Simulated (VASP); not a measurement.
# InCuO (P6_3/mmc) in VASP: relaxation of cell and atoms with PBE

Aim: the relaxation of cell and atoms of InCuO with PBE.

Program: VASP 6.6.1. These are calculated values, not measurements. Logs are shortened: lines on timing, memory, paths and dates and some standing lists are left out, and cuts for length are marked.

## 1. The cell of the first run

The structure is hexagonal, space group P6_3/mmc (No. 194). Conventional cell: a = 4.707 Å, b = 4.707 Å, c = 5.756 Å, α = 90.00°, β = 90.00°, γ = 120.00°. Within 3.6 Å of In (site symmetry -6m2) lie 5 O at 2.72 to 2.88 Å and 3 Cu at 2.72 Å. Cu (site symmetry -6m2) has 3 In at 2.72 Å and 3 O at 2.72 Å and 2 Cu at 2.88 Å within 3.6 Å. O (site symmetry -6m2) has 5 In at 2.72 to 2.88 Å and 3 Cu at 2.72 Å within 3.6 Å.

The cell was generated, and may not be a known phase.

## 2. Relaxation of cell and atoms, PBE, collinear spin

File INCAR:

```
SYSTEM = InCuO
  PREC = Accurate
  ENCUT = 600
  EDIFF = 1E-7
  ISMEAR = 0
  SIGMA = 0.15
  LREAL = .False.
  LASPH = .True.
  NELM = 200
  ALGO = Normal
  ISIF = 3
  LWAVE = .False.
  LCHARG = .False.
  ISPIN = 2
  MAGMOM = 0 0 1 1 0 0
  LORBIT = 11
  LMAXMIX = 4
  GGA = PE
  IBRION = 2
  NSW = 36
  EDIFFG = -0.08
  GGA_COMPAT = .False.
  NELMIN = 4
```

File KPOINTS:

```
regular mesh
0
Gamma
  3 3 2
  0 0 0
```

File POSCAR:

```
InCuO
1.0
    4.7072922100      0.0000000000      0.0000000000
   -2.3536461000      4.0766346300      0.0000000000
    0.0000000000      0.0000000000      5.7561335800
In Cu O
2 2 2
Direct
    0.6666666700      0.3333333300      0.2500000000
    0.3333333300      0.6666666700      0.7500000000
    0.0000000000      0.0000000000      0.2500000000
    0.0000000000      0.0000000000      0.7500000000
    0.3333333300      0.6666666700      0.2500000000
    0.6666666700      0.3333333300      0.7500000000
```

Potentials or basis: VASP PAW PBE potentials, release 64 (In_d, Cu, O).

Started as:

```
> cat potpaw_PBE.64/In_d/POTCAR potpaw_PBE.64/Cu/POTCAR potpaw_PBE.64/O/POTCAR > POTCAR
> mpirun -np 1 vasp_std > vasp.out
```

OUTCAR:

```text
SYSTEM = InCuO
   PREC = Accurate
   ENCUT = 600
   EDIFF = 1E-7
   ISMEAR = 0
   LREAL = .False.
   LASPH = .True.
   NELM = 200
   ISIF = 3
   ISPIN = 2
   LORBIT = 11
   GGA = PE
   IBRION = 2
   NSW = 36
   EDIFFG = -0.08
   NELMIN = 4

 ion  position               nearest neighbor table
   1  0.667  0.333  0.250-   5 2.72   3 2.72   5 2.72   3 2.72   3 2.72   5 2.72   6 2.88   6 2.88
                             2 3.96   2 3.96   2 3.96   2 3.96   2 3.96   2 3.96
   2  0.333  0.667  0.750-   6 2.72   4 2.72   6 2.72   4 2.72   4 2.72   6 2.72   5 2.88   5 2.88
                             1 3.96   1 3.96   1 3.96   1 3.96   1 3.96   1 3.96
   3  0.000  0.000  0.250-   1 2.72   1 2.72   1 2.72
   4  0.000  0.000  0.750-   2 2.72   2 2.72   2 2.72
   5  0.333  0.667  0.250-   1 2.72   1 2.72   1 2.72   2 2.88   2 2.88
   6  0.667  0.333  0.750-   2 2.72   2 2.72   2 2.72   1 2.88   1 2.88

  LATTYP: Found a hexagonal cell.
 ALAT       =     4.7072922100
 C/A-ratio  =     1.2228120378

  Lattice vectors:

 A1 = (   4.7072922100,   0.0000000000,   0.0000000000)
 A2 = (  -2.3536461000,   4.0766346300,   0.0000000000)
 A3 = (   0.0000000000,   0.0000000000,   5.7561335800)

Analysis of symmetry for initial positions (statically):
=====================================================================
 Subroutine PRICEL returns:
 Original cell was already a primitive cell.

 Routine SETGRP: Setting up the symmetry group for a
 hexagonal supercell.

 Subroutine GETGRP returns: Found 24 space group operations
 (whereof 12 operations were pure point group operations)
 out of a pool of 24 trial point group operations.

The static configuration has the point symmetry D_3d.
 The point group associated with its full space group is D_6h.

Analysis of symmetry for dynamics (positions and initial velocities):
=====================================================================
 Subroutine PRICEL returns:
 Original cell was already a primitive cell.

 Routine SETGRP: Setting up the symmetry group for a
 hexagonal supercell.

 Subroutine GETGRP returns: Found 24 space group operations
 (whereof 12 operations were pure point group operations)
 out of a pool of 24 trial point group operations.

The dynamic configuration has the point symmetry D_3d.
 The point group associated with its full space group is D_6h.

Analysis of structural, dynamic, and magnetic symmetry:
=====================================================================
 Subroutine PRICEL returns:
 Original cell was already a primitive cell.

 Routine SETGRP: Setting up the symmetry group for a
 hexagonal supercell.

[... 115 lines left out ...]
  volume/ion in A,a.u.               =      18.41       124.24
  Fermi-wavevector in a.u.,A,eV,Ry     =   1.335746  2.524194 24.275762  1.784218
  Thomas-Fermi vector in A             =   2.464427
   LORBIT       =     11    0 simple, 1 ext, 2 COOP (PROOUT), +10 PAW based schemes
   GGA     = PE    functional components
   LHFCALC =     F    Hartree Fock is set to
   AEXX    =    0.0000 exact exchange contribution
   IVDW    =     0    specifies the selected vdW correction
   LEPSILON=     F    determine dielectric tensor
   LRPA    =     F    only Hartree local field effects (RPA)
 conjugate gradient relaxation of ions
 spin polarized calculation
 Gauss-broadening in eV      SIGMA  =   0.15
  energy-cutoff  :      600.00
  volume of cell :      110.46
 maximum number of plane-waves:      3710
 NGX is ok and might be reduce to    40

--------------------------------------- Ionic step        1  -------------------------------------------

 number of electron      59.9999994 magnetization       0.1862220

 Free energy of the ion-electron system (eV)
  ---------------------------------------------------
  ext. energy  EPLUGINS =         0.00000000
  ---------------------------------------------------
  free energy    TOTEN  =       -22.11192935 eV

  energy without entropy =      -22.06415015  energy(sigma->0) =      -22.08803975

------------------------ aborting loop because EDIFF is reached ----------------------------------------

  FORCE on cell =-STRESS in cart. coord.  units (eV):
  Direction    XX          YY          ZZ          XY          YZ          ZX
  --------------------------------------------------------------------------------------
  -------------------------------------------------------------------------------------
  Total       -6.9587907     -6.9587907     -8.5665720     -0.0000000      0.0000000      0.0000000
  in kB     -100.9347117   -100.9347113   -124.2549909     -0.0000001      0.0000000      0.0000000
  external PRESSURE =    -108.7081379 kB  Pullay stress =       0.0000000 kB
[... 317 lines left out ...]
 number of electron      59.9999997 magnetization       0.0000485

 number of electron      59.9999997 magnetization      -0.0000351

 Free energy of the ion-electron system (eV)
  ---------------------------------------------------
  ext. energy  EPLUGINS =         0.00000000
  ---------------------------------------------------
  free energy    TOTEN  =       -23.64633595 eV

  energy without entropy =      -23.58868627  energy(sigma->0) =      -23.61751111

 E-fermi :   6.7668     XC(G=0): -11.2660

 val. band max:        6.7597687876   @ k =   0.3333   0.3333   0.0000
 cond. band min:       6.8525196632   @ k =   0.3333   0.0000   0.0000
 fundamental gap:      0.0927508755
 Fermi energy:         6.7668296432

 spin component 1

 k-point     1 :       0.0000    0.0000    0.0000
  band No.  band energies     occupation
      1     -11.3714      1.00000
      2     -11.1603      1.00000
      3      -7.5053      1.00000
      4      -7.5053      1.00000
      5      -7.4893      1.00000
      6      -7.4893      1.00000
[... 229 lines left out ...]
     36      14.1676      0.00000
     37      14.5011      0.00000
 Fermi energy:         6.7668296432

 spin component 2

 k-point     1 :       0.0000    0.0000    0.0000
  band No.  band energies     occupation
      1     -11.3714      1.00000
      2     -11.1603      1.00000
      3      -7.5053      1.00000
      4      -7.5053      1.00000
      5      -7.4893      1.00000
      6      -7.4893      1.00000
[... 262 lines left out ...]
  FREE ENERGIE OF THE ION-ELECTRON SYSTEM (eV)
  ---------------------------------------------------
  free  energy   TOTEN  =       -23.6463359459 eV

  energy  without entropy=      -23.5886862721  energy(sigma->0) =      -23.61751111

 reached required accuracy - stopping structural energy minimisation

 total charge

# of ion       s       p       d       tot
------------------------------------------
    1        0.865   0.455   9.921  11.241
    2        0.865   0.455   9.921  11.241
    3        0.532   0.225   9.216   9.972
    4        0.532   0.225   9.216   9.972
    5        1.600   3.245   0.000   4.845
    6        1.600   3.245   0.000   4.845
--------------------------------------------------
tot          5.993   7.850  38.273  52.117

 magnetization (x)

# of ion       s       p       d       tot
------------------------------------------
    1       -0.000   0.000  -0.000  -0.000
    2       -0.000   0.000  -0.000  -0.000
    3       -0.000  -0.000  -0.000  -0.000
    4       -0.000  -0.000  -0.000  -0.000
    5       -0.000  -0.000   0.000  -0.000
    6       -0.000  -0.000   0.000  -0.000
--------------------------------------------------
tot         -0.000  -0.000  -0.000  -0.000
```

Run time: 19 min. Hardware: 1 thread of Oxide Virtual Turin-like, shared host; peak memory 0.34 GiB.

What came out:

| Item | Value |
| --- | --- |
| Free energy | -23.6463 eV |
| Relaxed volume | 14.77 Å³/atom |
| Relaxed cell | a = 4.719 Å, b = 4.719 Å, c = 4.597 Å, α = 90.00°, β = 90.00°, γ = 120.00° |
| Space group after relaxing (to 0.1 Å) | P6_3/mmc (No. 194) |
| Energy gained by relaxing | 255.7 meV/atom |
| Ionic steps | 9 |
| Pressure after relaxing | 0.2 GPa |
| Band gap on the k mesh | zero (filled and empty bands touch) |
| Net moment | 0.00 μB per cell |
| Valence electrons inside the program's atomic spheres | In 11.24; Cu 9.97; O 4.84 |

Step by step:
| step | energy change (eV) | largest force (eV/Å) | pressure (GPa) | volume (Å³) |
| --- | --- | --- | --- | --- |
| 1 | 0.0000 | 0.0000 | -10.87 | 110.46 |
| 2 | -0.8828 | 0.0000 | -1.37 | 91.66 |
| 3 | -0.8963 | 0.0000 | 0.45 | 89.74 |
| 4 | -1.1825 | 0.0000 | 1.65 | 86.86 |
| 5 | -0.6202 | 0.0000 | 22.83 | 77.08 |
| 6 | -1.3283 | 0.0000 | 3.54 | 84.78 |
| 7 | -1.3569 | 0.0000 | 8.51 | 81.73 |
| 8 | -1.3802 | 0.0000 | 6.14 | 82.98 |
| 9 | -1.5344 | 0.0000 | 0.16 | 88.65 |

Final structure:
```yaml
crystal:
  lattice:
    - [4.71875, 0.00000, 0.00000]
    - [-2.35937, 4.08656, 0.00000]
    - [0.00000, 0.00000, 4.59721]
  atoms:
    - { symbol: In, position: [0.66667, 0.33333, 0.25000] }
    - { symbol: In, position: [0.33333, 0.66667, 0.75000] }
    - { symbol: Cu, position: [0.00000, 0.00000, 0.25000] }
    - { symbol: Cu, position: [0.00000, 0.00000, 0.75000] }
    - { symbol: O, position: [0.33333, 0.66667, 0.25000] }
    - { symbol: O, position: [0.66667, 0.33333, 0.75000] }
```

Caveat: the k points lie up to 0.68 Å⁻¹ apart in the final cell; the volume moved by over 15 % at a fixed basis, so the end points are rough; spin-orbit coupling is left out, which moves the levels of the heavy elements. With open d or f shells a metallic result of PBE can be an artefact of self-interaction; +U or a hybrid may open a gap.

The gap in the log of VASP goes by the Fermi energy; the results here count the filled bands.